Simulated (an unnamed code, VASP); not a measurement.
## Ta4W in VASP and in the unnamed code

```
Ta W
1.0
    -2.32429    4.02511    0.00032
     2.31323   -1.34860   -4.75130
    -6.97086   -4.02372   -0.02042
Ta W
8 2
Direct
  0.65375 0.30738 0.55117
  0.15368 0.30739 0.05116
  0.84631 0.69260 0.94883
  0.34624 0.69261 0.44883
  0.95664 0.91340 0.65228
  0.45678 0.91341 0.15226
  0.54325 0.08660 0.84773
  0.04335 0.08660 0.34774
  0.25006 0.50000 0.75001
  0.74996 0.50002 0.25000
```

Change from the starting cell: cell x2, atoms moved at random (sigma 0.1 Å) and cell strained at random (1.5 %), then relaxed without symmetry.

Alike in both runs: functional PBE; k mesh 6 × 6 × 4; occupations gaussian, width 0.2 eV; no spin polarisation.

The unnamed code relaxed the structure, and its values are those at the end. VASP's run is a single point on that final structure, the one shown.

|  | VASP | unnamed code |
| --- | --- | --- |
| version | VASP 6.6.1 | unnamed code |
| potentials or method | VASP PAW PBE potentials, release 64 (Ta_pv, W_sv) | scalar-relativistic, plane waves, PAW |
| plane-wave cutoff (eV) | 520 | 420 |
| valence electrons in the cell | 116 | 132 |

|  | VASP | unnamed code | unnamed code less VASP |
| --- | --- | --- | --- |
| gap on the k mesh at the Fermi level (eV) | none | none | - |
| pressure (GPa) | 0.1 | 0.0 | -0.16 |
| rms of the force components (eV/Å) | 0.007 | 0.005 | -0.0024 |

A gap of «none» marks a metal or a gap that the smearing closes. With one functional, cell and mesh, what is left measures potentials, basis and numerics. VASP's potentials hold 116 valence electrons a cell and the unnamed code's 132, so a difference there can come from the potentials and not from the codes.

Neither program's run includes spin-orbit coupling.

How long it took:

- unnamed code: 8.4 min of wall time on 1 thread of an Intel Xeon Platinum 8375C (Ice Lake), started by `dft run input.yaml --threads 1 --pin off --max-ram 3072MiB --backend cpu --events-out ev --progress --plain --runs-dir out`.

Each time is that of a single run on a host shared with other jobs, which can slow it. The unnamed code's time covers its whole relaxation, of 5 steps. The unnamed code was a development build.
